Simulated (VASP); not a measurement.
# In15P15S (a cell with a defect) in VASP: single point with PBE

Aim: the single point of In15P15S (a cell with a defect) with PBE.

All numbers are computed with VASP 6.6.1; they aren't measurements. Logs are shortened: lines on timing, memory, paths and dates and some standing lists are left out, and cuts for length are marked.

### Step 1. The cell of the first run

The cell holds a defect, 31 atoms: a = 10.233 Å, b = 10.233 Å, c = 10.233 Å, α = 109.47°, β = 109.47°, γ = 109.47°.

### Step 2. Single point, PBE

Contents of INCAR:

```
SYSTEM = In15P15S
  ALGO = Normal
  EDIFF = 1E-6
  ENCUT = 400
  GGA = PE
  GGA_COMPAT = .False.
  ISIF = 2
  ISMEAR = -1
  LASPH = .True.
  LCHARG = .True.
  LELF = .True.
  LREAL = Auto
  LVHAR = .True.
  LWAVE = .False.
  NBANDS = 159
  NELECT = 278.0
  NELM = 120
  PREC = Accurate
  SIGMA = 0.01
```

Contents of KPOINTS:

```
Automatic mesh
0
Gamma
  2 2 2
  0.5 0.5 0.5
```

Contents of POSCAR:

```
In15P15S
1.0
   -5.9082634705      5.9082634705     -5.9082634705
    5.9082634705      5.9082634705      5.9082634705
    5.9082634705     -5.9082634705     -5.9082634705
In P S
15 15 1
Direct
    0.0180378486      0.0150049799      0.0124663087
   -0.0008543246      0.2510843903      0.7512843141
   -0.0009182686      0.5025658942      0.4996749382
    0.0180671558      0.7639211868      0.2637488124
    0.2542582991      0.0000139856      0.7357746695
    0.2541672095      0.4871401139      0.2486507558
    0.2504254769      0.7504546511     -0.0008847903
    0.4874877460     -0.0021330979      0.4997800237
    0.4875592187      0.2511817858      0.2466805866
    0.5052657933      0.5021841915     -0.0131984556
    0.5052588879      0.7382458240      0.7509387827
    0.7476803519     -0.0002575179      0.2483541877
    0.7509109549      0.2509566562      0.0001605530
    0.7407987227      0.5042856251      0.7530061501
    0.7509727322      0.7515836496      0.4997148822
    0.0047697524      0.0014289268      0.7492754839
    0.0047424621      0.5005579496      0.2500112209
    0.0014195207      0.7520644996      0.0006868679
    0.2527320272      0.0299982527      0.4997386906
    0.2526779498      0.2510204973      0.2786596716
    0.2544864154      0.5007321737     -0.0010017086
    0.2543945261      0.7502600151      0.7493386686
    0.5000874096      0.0029080917      0.2514989973
    0.5005546248      0.2511991631     -0.0010688325
    0.4738631278      0.4721075323      0.7207514561
    0.5005242867      0.7501562323      0.4997970865
    0.7552709797      0.0015511902      0.0005549649
    0.7483524539      0.2511396505      0.7479550678
    0.7483549977      0.4993836892      0.4998561781
    0.7551512065      0.7519098262      0.2501816704
   -0.0026194633      0.2510752350      0.4997823706
```

Potentials or basis: VASP PAW PBE potentials, release 64 (In_d, P, S).

Launch:

```
$ cat potpaw_PBE.64/In_d/POTCAR potpaw_PBE.64/P/POTCAR potpaw_PBE.64/S/POTCAR > POTCAR
$ mpirun -np 1 vasp_std > vasp.out
```

OUTCAR:

```text
SYSTEM = In15P15S
   EDIFF = 1E-6
   ENCUT = 400
   GGA = PE
   ISIF = 2
   ISMEAR = -1
   LASPH = .True.
   LREAL = Auto
   NELECT = 278.0
   NELM = 120
   PREC = Accurate

 ion  position               nearest neighbor table
   1  0.018  0.015  0.012-  20 2.53  18 2.60  16 2.60  27 2.61   9 3.92   6 3.94
   2  0.999  0.251  0.751-  28 2.56  31 2.57  16 2.57  21 2.57
   3  0.999  0.503  0.500-  29 2.56  31 2.57  17 2.57  22 2.57
   4  0.018  0.764  0.264-  19 2.53  18 2.60  17 2.61  30 2.61   8 3.92   5 3.94
   5  0.254  0.000  0.736-  19 2.53  24 2.60  22 2.61  16 2.61   8 3.92   4 3.94
   6  0.254  0.487  0.249-  20 2.53  26 2.60  21 2.61  17 2.61   9 3.92   1 3.94
   7  0.250  0.750  0.999-  18 2.56  22 2.57  21 2.57  23 2.57
   8  0.487  0.998  0.500-  19 2.53  26 2.58  28 2.60  23 2.60   5 3.92   4 3.92
   9  0.488  0.251  0.247-  20 2.53  24 2.58  23 2.60  29 2.60   6 3.92   1 3.92
  10  0.505  0.502  0.987-  25 2.53  24 2.60  30 2.61  21 2.61  14 3.92  11 3.94
  11  0.505  0.738  0.751-  25 2.53  26 2.60  22 2.61  27 2.61  14 3.92  10 3.94
  12  0.748  1.000  0.248-  23 2.56  31 2.57  30 2.57  27 2.57
  13  0.751  0.251  0.000-  24 2.56  27 2.57  17 2.57  28 2.57
  14  0.741  0.504  0.753-  25 2.53  18 2.58  28 2.60  29 2.60  10 3.92  11 3.92
  15  0.751  0.752  0.500-  26 2.56  30 2.57  16 2.57  29 2.57
  16  0.005  0.001  0.749-   2 2.57  15 2.57   1 2.60   5 2.61
  17  0.005  0.501  0.250-   3 2.57  13 2.57   6 2.61   4 2.61
  18  0.001  0.752  0.001-   7 2.56  14 2.58   1 2.60   4 2.60
  19  0.253  0.030  0.500-   5 2.53   4 2.53   8 2.53
  20  0.253  0.251  0.279-   6 2.53   1 2.53   9 2.53
  21  0.254  0.501  0.999-   2 2.57   7 2.57   6 2.61  10 2.61
  22  0.254  0.750  0.749-   3 2.57   7 2.57  11 2.61   5 2.61
  23  0.500  0.003  0.251-  12 2.56   7 2.57   9 2.60   8 2.60
  24  0.501  0.251  0.999-  13 2.56   9 2.58  10 2.60   5 2.60
  25  0.474  0.472  0.721-  10 2.53  11 2.53  14 2.53
  26  0.501  0.750  0.500-  15 2.56   8 2.58   6 2.60  11 2.60
  27  0.755  0.002  0.001-  12 2.57  13 2.57   1 2.61  11 2.61
  28  0.748  0.251  0.748-   2 2.56  13 2.57  14 2.60   8 2.60
  29  0.748  0.499  0.500-   3 2.56  15 2.57  14 2.60   9 2.60
  30  0.755  0.752  0.250-  12 2.57  15 2.57  10 2.61   4 2.61
  31  0.997  0.251  0.500-  12 2.57   2 2.57   3 2.57

  LATTYP: Found a body centered cubic cell.
 ALAT       =    11.8165269410

  Lattice vectors:

 A1 = (  -5.9082634705,   5.9082634705,  -5.9082634705)
 A2 = (   5.9082634705,   5.9082634705,   5.9082634705)
 A3 = (   5.9082634705,  -5.9082634705,  -5.9082634705)

Analysis of symmetry for initial positions (statically):
=====================================================================
 Subroutine PRICEL returns:
 Original cell was already a primitive cell.

 Routine SETGRP: Setting up the symmetry group for a
 body centered cubic supercell.

 Subroutine GETGRP returns: Found  1 space group operations
 (whereof  1 operations were pure point group operations)
 out of a pool of 48 trial point group operations.

The static configuration has the point symmetry C_1 .

Analysis of symmetry for dynamics (positions and initial velocities):
=====================================================================
 Subroutine PRICEL returns:
 Original cell was already a primitive cell.

 Routine SETGRP: Setting up the symmetry group for a
 body centered cubic supercell.

 Subroutine GETGRP returns: Found  1 space group operations
 (whereof  1 operations were pure point group operations)
 out of a pool of 48 trial point group operations.

The dynamic configuration has the point symmetry C_1 .

 Subroutine INISYM returns: Found  1 space group operations
 (whereof  1 operations are pure point group operations),
 and found     1 'primitive' translations

----------------------------------------------------------------------------------------

                                     Primitive cell

  volume of cell :     824.9727

  direct lattice vectors                    reciprocal lattice vectors
    -5.908263470  5.908263470 -5.908263470     0.000000000  0.084627235 -0.084627235
     5.908263470  5.908263470  5.908263470     0.084627235  0.084627235  0.000000000
     5.908263470 -5.908263470 -5.908263470     0.084627235  0.000000000 -0.084627235

  length of vectors
    10.233412515 10.233412515 10.233412515     0.119680983  0.119680983  0.119680983

  position of ions in fractional coordinates (direct lattice)
     0.018037849  0.015004980  0.012466309
     0.999145675  0.251084390  0.751284314
     0.999081731  0.502565894  0.499674938
     0.018067156  0.763921187  0.263748812
     0.254258299  0.000013986  0.735774670
     0.254167209  0.487140114  0.248650756
[... 23 lines left out ...]
     0.755151207  0.751909826  0.250181670
     0.997380537  0.251075235  0.499782371

  ion indices of the primitive-cell ions
   primitive index   ion index
                 1           1
                 2           2
                 3           3
                 4           4
                 5           5
                 6           6
[... 23 lines left out ...]
                30          30
                31          31

----------------------------------------------------------------------------------------

 KPOINTS: Automatic mesh

Automatic generation of k-mesh.
 Grid dimensions read from file:
 generate k-points for:    2    2    2

 Generating k-lattice:

  Cartesian coordinates                     Fractional coordinates (reciprocal lattice)
     0.000000000  0.042313617 -0.042313617     0.500000000  0.000000000  0.000000000
     0.042313617  0.042313617  0.000000000     0.000000000  0.500000000  0.000000000
     0.042313617  0.000000000 -0.042313617     0.000000000  0.000000000  0.500000000

  Length of vectors
     0.059840492  0.059840492  0.059840492

  Shift w.r.t. Gamma in fractional coordinates (k-lattice)
     0.500000000  0.500000000  0.500000000

 Subroutine IBZKPT returns following result:
 ===========================================

 Found      4 irreducible k-points:

 Following reciprocal coordinates:
            Coordinates               Weight
  0.250000  0.250000  0.250000      2.000000
 -0.250000  0.250000  0.250000      2.000000
  0.250000 -0.250000  0.250000      2.000000
  0.250000  0.250000 -0.250000      2.000000
   k-points           NKPTS =      4   k-points in BZ     NKDIM =      4   number of bands    NBANDS=    159
   number of dos      NEDOS =    301   number of ions     NIONS =     31
   total plane-waves  NPLWV = 343000
   dimension x,y,z NGX =    70 NGY =   70 NGZ =   70
   dimension x,y,z NGXF=   140 NGYF=  140 NGZF=  140
   ions per type =              15  15   1
   NGX,Y,Z   is equivalent  to a cutoff of  11.37, 11.37, 11.37 a.u.
   NGXF,Y,Z  is equivalent  to a cutoff of  22.74, 22.74, 22.74 a.u.
 SYSTEM =  In15P15S
   PREC   = accura    normal or accurate (medium, high low for compatibility)
   ISTART =      0    job   : 0-new  1-cont  2-samecut
   ICHARG =      2    charge: 1-file 2-atom 10-const
   ISPIN  =      1    spin polarized calculation?
   LNONCOLLINEAR =      F non collinear calculations
   LSORBIT =      F    spin-orbit coupling
   LASPH  =      T    aspherical Exc in radial PAW
   ENCUT  =  400.0 eV  29.40 Ry    5.42 a.u.  16.69 16.69 16.69*2*pi/ulx,y,z
   NELM   =    120;   NELMIN=  2; NELMDL= -5     # of ELM steps
   EDIFF  = 0.1E-05   stopping-criterion for ELM
   LREAL  =      T    real-space projection
   EDIFFG = 0.1E-04   stopping-criterion for IOM
   NSW    =      0    number of steps for IOM
   IBRION =     -1    ionic relax: 0-MD 1-quasi-New 2-CG
   NFREE  =      0    steps in history (QN), initial steepest desc. (CG)
   ISIF   =      2    stress and relaxation
   ISYM   =      2    0-nonsym 1-usesym 2-fastsym
   POTIM  = 0.5000    time-step for ionic-motion
   TEBEG  =    0.0;   TEEND  =   0.0 temperature during run
   PSTRESS=    0.0 pullay stress
   NELECT =     278.0000    total number of electrons
   NUPDOWN=      -1.0000    fix difference up-down
   EMIN   =  10.00;   EMAX   =-10.00  energy-range for DOS
   EFERMI =   0.00;   METHOD = LEGACY
   ISMEAR =    -1;   SIGMA  =   0.01  broadening in eV -4-tet -1-fermi 0-gaus
   EFERMI_NEDOS =   21; number of points for ismear=-14 and -15
   IALGO  =     38    algorithm
   IMIX   =      4    mixing-type and parameters
     AMIX     =   0.40;   BMIX     =  1.00
     AMIX_MAG =   1.60;   BMIX_MAG =  1.00
  volume/ion in A,a.u.               =      26.61       179.59
  Fermi-wavevector in a.u.,A,eV,Ry     =   1.139226  2.152825 17.658131  1.297836
  Thomas-Fermi vector in A             =   2.275930
   LORBIT       =      0    0 simple, 1 ext, 2 COOP (PROOUT), +10 PAW based schemes
   GGA     = PE    functional components
   LHFCALC =     F    Hartree Fock is set to
   AEXX    =    0.0000 exact exchange contribution
   IVDW    =     0    specifies the selected vdW correction
   LEPSILON=     F    determine dielectric tensor
   LRPA    =     F    only Hartree local field effects (RPA)
 non-spin polarized calculation
  energy-cutoff  :      400.00
  volume of cell :      824.97
 maximum number of plane-waves:     15043
 NGX is ok and might be reduce to    70
   NGX = 33   NGY = 33   NGZ = 33

 number of electron     278.0000014 magnetization

 Free energy of the ion-electron system (eV)
  ---------------------------------------------------
  ext. energy  EPLUGINS =         0.00000000
  ---------------------------------------------------
  free energy    TOTEN  =      -119.26064216 eV

  energy without entropy =     -119.26064216  energy(sigma->0) =     -119.26064216

 E-fermi :   4.7723     XC(G=0):  -9.0797

 val. band max:        4.5042035050   @ k =   0.2500   0.2500   0.2500
 cond. band min:       6.1164565694   @ k =   0.2500   0.2500   0.2500
 fundamental gap:      1.6122530644
 Fermi energy:         4.7722854509

 k-point     1 :       0.2500    0.2500    0.2500
  band No.  band energies     occupation
      1     -10.0883      2.00000
      2      -9.8785      2.00000
      3      -9.8784      2.00000
      4      -9.8700      2.00000
      5      -9.8679      2.00000
      6      -9.8679      2.00000
[... 605 lines left out ...]
    150       7.4774      0.00000
    151       7.5558      0.00000
 [bands above 151 left out]

------------------------ aborting loop because EDIFF is reached ----------------------------------------

  FORCE on cell =-STRESS in cart. coord.  units (eV):
  Direction    XX          YY          ZZ          XY          YZ          ZX
  --------------------------------------------------------------------------------------
  -------------------------------------------------------------------------------------
  Total       20.1834249     20.1945691     20.1901363     -0.4911501     -0.4767377      0.4993502
  in kB       39.1981791     39.2198222     39.2112133     -0.9538614     -0.9258710      0.9697868
  external PRESSURE =      39.2097382 kB  Pullay stress =       0.0000000 kB

 VOLUME and BASIS-vectors are now :
 -----------------------------------------------------------------------------
  energy-cutoff  :      400.00
  volume of cell :      824.97
      direct lattice vectors                 reciprocal lattice vectors
    -5.908263470  5.908263470 -5.908263470     0.000000000  0.084627235 -0.084627235
     5.908263470  5.908263470  5.908263470     0.084627235  0.084627235  0.000000000
     5.908263470 -5.908263470 -5.908263470     0.084627235  0.000000000 -0.084627235

 POSITION                                       TOTAL-FORCE (eV/Angst)
 -----------------------------------------------------------------------------------
      0.05574      0.12157     -0.09157        -0.005584      0.024805      0.006737
      0.01904      2.94790     -8.85853         0.001567      0.000118     -0.003926
      0.01866      5.91992     -5.88576        -0.000061      0.003347      0.000563
      5.96500      3.06190      2.84840        -0.011182     -0.013849     -0.019557
      2.84501     -2.84484     -5.84929        -0.015261     -0.017209     -0.010072
      2.84556      2.91074     -0.09263        -0.022909      0.005352      0.008929
[... 23 lines left out ...]
      1.45899      7.42597     -1.49729        -0.023792     -0.003990      0.001063
     -1.45652      4.42336     -7.36221        -0.038469      0.044688     -0.041387
 -----------------------------------------------------------------------------------
    total drift:                               -0.002529      0.001154     -0.003841

  FREE ENERGIE OF THE ION-ELECTRON SYSTEM (eV)
  ---------------------------------------------------
  free  energy   TOTEN  =      -119.2606421642 eV

  energy  without entropy=     -119.2606421642  energy(sigma->0) =     -119.26064216
```

Run time: 29 min. Hardware: 1 thread of Intel Xeon 8259CL, shared host; peak memory 0.81 GiB.

What came out:

```
Free energy   : -119.2606 eV
Largest force : 0.085 eV/Å
```

Forces on the atoms (eV/Å):
```
In  -0.006  0.025  0.007
In   0.002  0.000 -0.004
In   0.000  0.003  0.001
In  -0.011 -0.014 -0.020
In  -0.015 -0.017 -0.010
In  -0.023  0.005  0.009
In   0.000  0.002 -0.002
In  -0.010  0.003 -0.004
In  -0.007  0.005  0.005
In   0.015  0.023 -0.011
In   0.009  0.008 -0.023
In  -0.009 -0.004  0.001
In   0.004  0.005 -0.006
In   0.007  0.007 -0.004
In   0.001  0.009 -0.001
P   -0.004 -0.004 -0.022
P    0.004  0.021  0.009
P    0.010 -0.026  0.020
P    0.050  0.045  0.052
P    0.049 -0.047 -0.040
P    0.005 -0.001 -0.018
P    0.007  0.022  0.001
P    0.017  0.001 -0.007
P    0.020 -0.029  0.012
P   -0.040 -0.049  0.051
P    0.028 -0.013  0.027
P   -0.020 -0.007  0.007
P   -0.010  0.002  0.016
P   -0.011 -0.016 -0.006
P   -0.024 -0.004  0.001
S   -0.038  0.045 -0.041
```

Caveat: the cell carries a net charge on a neutralising background, which shifts energy and pressure; the cell is charged against a uniform background, so pressure and absolute levels hang on convention; spin-orbit coupling is left out, which moves the levels of the heavy elements.
